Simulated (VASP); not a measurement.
# MgO (I-4m2) in VASP: G0W0 quasiparticle levels with PBE

Aim: the G0W0 quasiparticle levels of MgO with PBE.

Everything below comes from runs of VASP 6.6.1. Logs are shortened: lines on timing, memory, paths and dates and some standing lists are left out, and cuts for length are marked.

## 1. The cell of the first run

The structure is tetragonal, space group I-4m2 (No. 119). The conventional cell has a = 3.227 Å, b = 3.227 Å, c = 4.655 Å, α = 90.00°, β = 90.00°, γ = 90.00°. Mg (site symmetry -4m2) has 4 O at 1.99 Å within 2.6 Å. O (site symmetry -4m2) has 4 Mg at 1.99 Å within 2.6 Å.

## 2. G0W0 quasiparticle levels, PBE

POSCAR reads:

```
MgO
1.0
    0.0000000000      2.2820056627      2.2820056627
    2.3276457760      0.0000000000      2.2820056627
    2.3276457760      2.2820056627      0.0000000000
Mg O
1 1
Direct
    0.0000000000      0.0000000000      0.0000000000
    0.2500000000      0.2500000000      0.2500000000
```

INCAR.step1 reads:

```
SYSTEM = MgO
PREC = Accurate
ENCUT = 500
EDIFF = 1E-8
ISMEAR = 0
SIGMA = 0.01
LREAL = .False.
LASPH = .True.
NELM = 80
ALGO = Normal
LWAVE = .True.
LCHARG = .False.
GGA = PE
```

INCAR.step2 reads:

```
SYSTEM = MgO
PREC = Accurate
ENCUT = 500
EDIFF = 1E-8
ISMEAR = 0
SIGMA = 0.01
LREAL = .False.
LASPH = .True.
NELM = 1
ALGO = Exact
LWAVE = .True.
LCHARG = .False.
GGA = PE
NBANDS = 105
LOPTICS = .True.
ISTART = 1
```

INCAR.step3 reads:

```
SYSTEM = MgO
PREC = Accurate
ENCUT = 500
EDIFF = 1E-8
ISMEAR = 0
SIGMA = 0.01
LREAL = .False.
LASPH = .True.
ALGO = EVGW0
LWAVE = .False.
LCHARG = .False.
GGA = PE
NELMGW = 1
NBANDS = 105
ENCUTGW = 150.0
NOMEGA = 96
PRECFOCK = Fast
ISTART = 1
NBANDSGW = 12
OMEGAMAX = 20
```

KPOINTS reads:

```
regular mesh
0
Gamma
  6 6 6
  0 0 0
```

Potentials or basis: VASP PAW PBE potentials, release 64 (Mg_GW, O_GW).

Run with:

```sh
> cat potpaw_PBE.64/Mg_GW/POTCAR potpaw_PBE.64/O_GW/POTCAR > POTCAR
> cp INCAR.step1 INCAR
> mpirun -np 1 vasp_std > vasp.out
> cp INCAR.step2 INCAR
> mpirun -np 1 vasp_std > vasp.out
> cp INCAR.step3 INCAR
> mpirun -np 1 vasp_std > vasp.out
```

OUTCAR:

```text
SYSTEM = MgO
   PREC = Accurate
   ENCUT = 500
   EDIFF = 1E-8
   ISMEAR = 0
   LREAL = .False.
   LASPH = .True.
   GGA = PE
   NELMGW = 1
   ENCUTGW = 150.0
   PRECFOCK = Fast
   ISTART = 1

 ion  position               nearest neighbor table
   1  0.000  0.000  0.000-   2 1.99   2 1.99   2 1.99   2 1.99
   2  0.250  0.250  0.250-   1 1.99   1 1.99   1 1.99   1 1.99

  LATTYP: Found a body centered tetragonal cell.
 ALAT       =     3.2272433576
 C/A-ratio  =     1.4424978336

  Lattice vectors:

 A1 = (   2.3276457760,   0.0000000000,   2.2820056627)
 A2 = (   2.3276457760,   0.0000000000,  -2.2820056627)
 A3 = (  -2.3276457760,   2.2820056627,   0.0000000000)

Analysis of symmetry for initial positions (statically):
=====================================================================
 Subroutine PRICEL returns:
 Original cell was already a primitive cell.

 Routine SETGRP: Setting up the symmetry group for a
 body centered tetragonal supercell.

 Subroutine GETGRP returns: Found  8 space group operations
 (whereof  8 operations were pure point group operations)
 out of a pool of 16 trial point group operations.

The static configuration has the point symmetry D_2d.

Analysis of symmetry for dynamics (positions and initial velocities):
=====================================================================
 Subroutine PRICEL returns:
 Original cell was already a primitive cell.

 Routine SETGRP: Setting up the symmetry group for a
 body centered tetragonal supercell.

 Subroutine GETGRP returns: Found  8 space group operations
 (whereof  8 operations were pure point group operations)
 out of a pool of 16 trial point group operations.

The dynamic configuration has the point symmetry D_2d.

 Subroutine INISYM returns: Found  8 space group operations
 (whereof  8 operations are pure point group operations),
 and found     1 'primitive' translations

----------------------------------------------------------------------------------------

                                     Primitive cell

  volume of cell :      24.2427

  direct lattice vectors                    reciprocal lattice vectors
     0.000000000  2.282005663  2.282005663    -0.214809317  0.219105504  0.219105504
     2.327645776  0.000000000  2.282005663     0.214809317 -0.219105504  0.219105504
     2.327645776  2.282005663  0.000000000     0.214809317  0.219105504 -0.219105504

  length of vectors
     3.227243358  3.259675552  3.259675552     0.377037778  0.377037778  0.377037778

  position of ions in fractional coordinates (direct lattice)
     0.000000000  0.000000000  0.000000000
     0.250000000  0.250000000  0.250000000

  ion indices of the primitive-cell ions
   primitive index   ion index
                 1           1
                 2           2

----------------------------------------------------------------------------------------

 KPOINTS: regular mesh

Automatic generation of k-mesh.
 Grid dimensions read from file:
 generate k-points for:    6    6    6

 Generating k-lattice:

  Cartesian coordinates                     Fractional coordinates (reciprocal lattice)
    -0.035801553  0.036517584  0.036517584     0.166666667 -0.000000000 -0.000000000
     0.035801553 -0.036517584  0.036517584     0.000000000  0.166666667  0.000000000
     0.035801553  0.036517584 -0.036517584     0.000000000  0.000000000  0.166666667

  Length of vectors
     0.062839630  0.062839630  0.062839630

  Shift w.r.t. Gamma in fractional coordinates (k-lattice)
     0.000000000  0.000000000  0.000000000

 Subroutine IBZKPT returns following result:
 ===========================================

 Found     30 irreducible k-points:

 Following reciprocal coordinates:
            Coordinates               Weight
  0.000000  0.000000  0.000000      1.000000
  0.166667  0.000000  0.000000      8.000000
  0.333333  0.000000  0.000000      8.000000
  0.500000  0.000000  0.000000      4.000000
  0.166667  0.166667  0.000000      4.000000
  0.333333  0.166667 -0.000000     16.000000
[... 16 lines left out ...]
 -0.333333  0.500000  0.166667      4.000000
  0.333333 -0.333333  0.166667      8.000000
 [... further k-points ...]
   k-points           NKPTS =     30   k-points in BZ     NKDIM =    216   number of bands    NBANDS=    105
   number of dos      NEDOS =    301   number of ions     NIONS =      2
   total plane-waves  NPLWV =  13824
   dimension x,y,z NGX =    24 NGY =   24 NGZ =   24
   dimension x,y,z NGXF=    48 NGYF=   48 NGZF=   48
   ions per type =               1   1
   NGX,Y,Z   is equivalent  to a cutoff of  12.36, 12.24, 12.24 a.u.
   NGXF,Y,Z  is equivalent  to a cutoff of  24.73, 24.48, 24.48 a.u.
 SYSTEM =  MgO
   PREC   = accura    normal or accurate (medium, high low for compatibility)
   ISTART =      1    job   : 0-new  1-cont  2-samecut
   ICHARG =      0    charge: 1-file 2-atom 10-const
   ISPIN  =      1    spin polarized calculation?
   LNONCOLLINEAR =      F non collinear calculations
   LSORBIT =      F    spin-orbit coupling
   LASPH  =      T    aspherical Exc in radial PAW
   ENCUT  =  500.0 eV  36.75 Ry    6.06 a.u.   5.88  5.94  5.94*2*pi/ulx,y,z
   NELM   =     60;   NELMIN=  2; NELMDL=  0     # of ELM steps
   EDIFF  = 0.1E-07   stopping-criterion for ELM
   LREAL  =      F    real-space projection
   EDIFFG = 0.1E-06   stopping-criterion for IOM
   NSW    =      0    number of steps for IOM
   IBRION =     -1    ionic relax: 0-MD 1-quasi-New 2-CG
   NFREE  =      0    steps in history (QN), initial steepest desc. (CG)
   ISIF   =      0    stress and relaxation
   ISYM   =      3    0-nonsym 1-usesym 2-fastsym
   POTIM  = 0.5000    time-step for ionic-motion
   TEBEG  =    0.0;   TEEND  =   0.0 temperature during run
   PSTRESS=    0.0 pullay stress
   NELECT =       8.0000    total number of electrons
   NUPDOWN=      -1.0000    fix difference up-down
   EMIN   =  10.00;   EMAX   =-10.00  energy-range for DOS
   EFERMI =   0.00;   METHOD = LEGACY
   ISMEAR =     0;   SIGMA  =   0.01  broadening in eV -4-tet -1-fermi 0-gaus
   EFERMI_NEDOS =   21; number of points for ismear=-14 and -15
   IALGO  =     38    algorithm
   IMIX   =      4    mixing-type and parameters
     AMIX     =   0.40;   BMIX     =  1.00
     AMIX_MAG =   1.60;   BMIX_MAG =  1.00
  volume/ion in A,a.u.               =      12.12        81.80
  Fermi-wavevector in a.u.,A,eV,Ry     =   1.131301  2.137848 17.413297  1.279841
  Thomas-Fermi vector in A             =   2.267999
   LORBIT       =      0    0 simple, 1 ext, 2 COOP (PROOUT), +10 PAW based schemes
   GGA     = PE    functional components
   LHFCALC =     T    Hartree Fock is set to
   PRECFOCK=fast      Normal, Fast or Accurate (Low or Medium for compatibility)
   ENCUT4O =  -1.0   cutoff for four orbital integrals eV
   NKREDX  =     1    reduce k-point grid by
   NKREDY  =     1    reduce k-point grid by
   NKREDZ  =     1    reduce k-point grid by
   AEXX    =    1.0000 exact exchange contribution
   HFSCREEN=    0.0000 screening length (either q_TF or 0.3 A-1)
   HFSCREENC=   0.0000 screening length for correlation (either q_TF or 0.3 A-1)
   ENCUTFOCK=  -1.0 apply spherical cutoff to Coloumb kernel
   IVDW    =     0    specifies the selected vdW correction
   LEPSILON=     F    determine dielectric tensor
   LRPA    =     F    only Hartree local field effects (RPA)
   LRPAFORCE           =     F    calculate RPA forces
   ENCUTGW             = 150.0    cutoff for response function in eV
   ENCUTGWSOFT         = 120.0    soft cutoff for Coulomb kernel in GW response function in eV
   ENCUTLF             =  -1.0    cutoff for local field effects
   NELMGW              =     1    number of iterations in solving QP/BSE equation
   NELMHF              =     1    number of iterations in the inner HF iteration
   NKREDLFX            =     1    NKREDLFY  =   1   NKREDLFZ  =   1
 non-spin polarized calculation
 Gauss-broadening in eV      SIGMA  =   0.01
  energy-cutoff  :      500.00
  volume of cell :       24.24
 maximum number of plane-waves:       636
  NGX = 14; NGY = 14; NGZ = 14
   NGX = 11   NGY = 11   NGZ = 11
 maximum number of plane-waves:       113
 NGX is ok and might be reduce to    14

 QP shifts <psi_nk| G(iteration)W_0 |psi_nk>: iteration 1
 for sc-GW calculations column KS-energies equals QP-energies in previous step
 and V_xc(KS)=  KS-energies - (<T + V_ion + V_H > + <T+V_H+V_ion>^1  + <V_x>^1)

 k-point   1 :       0.0000    0.0000    0.0000
  band No.  KS-energies  QP-energies   sigma(KS)   V_xc(KS)     V^pw_x(r,r')   Z            occupation Imag(sigma)

      1     -15.1673     -17.2050     -21.5244     -18.5920     -30.2481       0.6949       2.0000       1.0412
      2       0.6540      -0.6579     -20.6878     -18.9448     -24.5803       0.7527       2.0000       0.0469
      3       0.6974      -0.6100     -20.6927     -18.9558     -24.5862       0.7527       2.0000       0.0474
      4       0.6974      -0.6100     -20.6927     -18.9558     -24.5862       0.7527       2.0000       0.0474
      5       4.2140       5.0551      -8.7311      -9.7434      -5.8181       0.8309       0.0000      -0.0462
      6      17.2462      18.5118      -6.8997      -8.4768      -2.5984       0.8025       0.0000      -0.1280
      7      17.2462      18.5118      -6.8997      -8.4768      -2.5984       0.8025       0.0000      -0.1280
      8      17.2462      18.5118      -6.8997      -8.4768      -2.5984       0.8025       0.0000      -0.1280
      9      20.4784      21.7463      -7.0973      -8.6704      -2.5897       0.8060       0.0000      -0.2770
     10      20.4957      21.2500      -7.0861      -8.0620      -1.9406       0.7729       0.0000      -0.6233
     11      21.0581      21.8774      -7.2649      -8.3118      -2.0731       0.7825       0.0000      -0.6608
     12      21.0581      21.8774      -7.2649      -8.3118      -2.0731       0.7825       0.0000      -0.6608

 k-point   2 :       0.1667    0.0000    0.0000
  band No.  KS-energies  QP-energies   sigma(KS)   V_xc(KS)     V^pw_x(r,r')   Z            occupation Imag(sigma)
[... 353 lines left out ...]
      1     -14.3755     -16.3088     -22.5645     -19.6894     -31.2175       0.6724       2.0000       0.8808
      2      -1.5111      -3.1480     -17.6952     -15.4650     -21.6420       0.7340       2.0000       0.0751
      3      -0.6458      -2.1715     -18.9385     -16.8763     -22.9026       0.7398       2.0000       0.0632
      4       0.0493      -1.3961     -19.8126     -17.8736     -23.7429       0.7455       2.0000       0.0529
      5       8.6867       9.6741      -8.5420      -9.7705      -4.9902       0.8037       0.0000      -0.0670
      6      11.4738      12.6402      -8.9102     -10.3725      -5.0346       0.7977       0.0000      -0.0860
      7      13.7777      15.1896      -9.1053     -10.8907      -4.8817       0.7908       0.0000      -0.1427
      8      15.4013      16.6754      -8.3014      -9.9092      -3.8110       0.7924       0.0000      -0.2233
      9      20.0488      21.3085      -7.2029      -8.7945      -2.4052       0.7915       0.0000      -0.3410
     10      20.9888      22.1671      -7.3858      -8.8418      -2.4426       0.8093       0.0000      -0.4633
     11      25.7842      27.4336      -8.2605     -10.2357      -2.9842       0.8351       0.0000      -0.8470
     12      26.2496      28.0621      -8.5315     -10.6338      -3.4035       0.8622       0.0000      -0.8960

 [... further k-points ...]
```

Wall time 13 min (1 thread of AMD EPYC 7R13 (Zen 3), shared host); peak memory 0.51 GiB.

What came out:

```
Quasiparticle gap                                   : 5.67 eV
Least direct quasiparticle gap                      : 5.67 eV
Band gap of the starting levels on the mesh         : 3.52 eV
Least direct gap of the starting levels on the mesh : 3.52 eV
```

Caveat: the k points lie up to 0.39 Å⁻¹ apart; bands, screening cutoff and mesh are small and nothing is extrapolated, so the quasiparticle values aren't converged; the structure was generated, so it needn't be the stable form of MgO.
